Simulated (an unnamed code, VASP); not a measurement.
## GdTaO2 in VASP and in the unnamed code

```
Gd Ta O
1.0
     3.88409    0.00000    0.00000
     0.00000    3.88409    0.00000
     0.00000    0.00000    6.73171
Gd Ta O
1 1 2
Direct
  0.50000 0.50000 0.50000
  0.50000 0.50000 0.00000
  0.50000 0.00000 0.00000
  0.00000 0.50000 0.00000
```

Alike in both runs: functional PBE; k mesh 12 × 12 × 8; occupations gaussian, width 0.1 eV; collinear spin.

The unnamed code relaxed the structure, and its values are those at the end. VASP's run is a single point on that final structure, the one shown.

|  | VASP | unnamed code |
| --- | --- | --- |
| version | VASP 6.6.1 | unnamed code |
| potentials or method | VASP PAW PBE potentials, release 64 (Gd, Ta_pv, O) | scalar-relativistic, plane waves, PAW |
| plane-wave cutoff (eV) | 520 | 420 |
| valence electrons in the cell | 41 | 43 |

```csv
,VASP,unnamed code,unnamed code less VASP
gap on the k mesh at the Fermi level (eV),none,none,-
pressure (GPa),0.2,0.0,-0.21
net moment per atom (μB),1.88,1.89,+0.002
size of the moment on the site where the two differ most (μB),6.84,7.12,+0.279
```

Site moments also hang on the region over which each program counts them. A gap of «none» marks a metal or a gap that the smearing closes. VASP's potentials hold 41 valence electrons a cell and the unnamed code's 43, so a difference there can come from the potentials and not from the codes. The unnamed code's warnings: given moment on shells.

Neither program's run includes spin-orbit coupling.

Time and hardware:

|  | VASP | unnamed code |
| --- | --- | --- |
| wall time | not given | 296 s |
| run on | 4 cores (one MPI rank each) | 1 thread |
| processor | virtual AMD Turin | Arm Neoverse V1 |
| launch command | `mpirun -np 4 vasp_std > vasp.out` | `dft run input.yaml --threads 1 --pin off --max-ram 2560MiB --backend cpu --events-out ev --progress --plain --runs-dir out` |

Each time is that of a single run on a shared host, so it is rough. The unnamed code's time covers its whole relaxation, of 3 steps. The unnamed code was a development build.
